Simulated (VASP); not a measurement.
Set up this calculation in VASP 6.6.1, as the native input.

```
Task                    : single point
Functional              : PBE
Potentials or basis     : VASP PAW PBE potentials, release 64 (I, Si)
Cutoff                  : 400 eV
k mesh                  : 5 × 5 × 5
Occupations             : methfessel-paxton, width 0.0307 eV
Spin                    : no spin polarisation
Dipole correction       : no
k mesh for the DOS      : 8 × 8 × 8
Occupations for the DOS : tetrahedron
Further INCAR settings  : ALGO = Normal; EDIFF = 1e-06; NBANDS = 24
```

Si6I:

```xyz
7
Lattice="5.1706 0.0000 0.0000 0.0000 5.1706 0.0000 0.0000 0.0000 5.1706" Properties=species:S:1:pos:R:3 pbc="T T T"
I     2.5853    2.5853    2.5853
Si    0.0000    0.0000    1.5610
Si    0.0000    0.0000    3.6096
Si    1.5610    0.0000    0.0000
Si    3.6096    0.0000    0.0000
Si    0.0000    1.5610    0.0000
Si    0.0000    3.6096    0.0000
```

These files were run (other wordings do the same):

POSCAR

```
Si6I
1.0
    5.1706490000      0.0000000000      0.0000000000
    0.0000000000      5.1706490000      0.0000000000
    0.0000000000      0.0000000000      5.1706490000
I Si
1 6
Direct
    0.5000000000      0.5000000000      0.5000000000
    0.0000000000      0.0000000000      0.3019000000
    0.0000000000      0.0000000000      0.6981000000
    0.3019000000      0.0000000000      0.0000000000
    0.6981000000      0.0000000000      0.0000000000
    0.0000000000      0.3019000000      0.0000000000
    0.0000000000      0.6981000000      0.0000000000
```

INCAR.step1

```
SYSTEM = Si6I
ALGO = Normal
EDIFF = 1E-6
ENCUT = 400
GGA = PE
GGA_COMPAT = .FALSE.
ISIF = 2
ISMEAR = 1
LASPH = .TRUE.
LCHARG = .TRUE.
LORBIT = 11
LREAL = .FALSE.
LWAVE = .FALSE.
NBANDS = 24
NEDOS = 2001
NELM = 120
PREC = Accurate
SIGMA = 0.0307
```

KPOINTS.step1

```
k-points
0
G
  5 5 5
  0 0 0
```

INCAR.step2

```
SYSTEM = Si6I
ALGO = Normal
EDIFF = 1E-6
ENCUT = 400
GGA = PE
GGA_COMPAT = .FALSE.
ICHARG = 11
ISIF = 2
ISMEAR = -5
LASPH = .TRUE.
LCHARG = .FALSE.
LORBIT = 10
LREAL = .FALSE.
LWAVE = .FALSE.
NBANDS = 24
NEDOS = 1001
NELM = 120
PREC = Accurate
SIGMA = 0.0307
```

KPOINTS.step2

```
k-points
0
G
  8 8 8
  0 0 0
```

Potentials or basis: VASP PAW PBE potentials, release 64 (I, Si).

The run is started by

```sh
$ cat potpaw_PBE.64/I/POTCAR potpaw_PBE.64/Si/POTCAR > POTCAR
$ cp INCAR.step1 INCAR
$ cp KPOINTS.step1 KPOINTS
$ mpirun -np 1 vasp_std > vasp.out
$ cp INCAR.step2 INCAR
$ cp KPOINTS.step2 KPOINTS
$ mpirun -np 1 vasp_std > vasp.out
```

It gave:

The valence electrons inside the program's atomic spheres are I 4.26; Si 1.85.

Caveat: an odd number of electrons without spin polarisation forces a metal; a magnetic or distorted state may lie lower.

Wall time 72 s on 1 thread of Intel Xeon 8481C (shared host), peak memory 0.22 GiB.
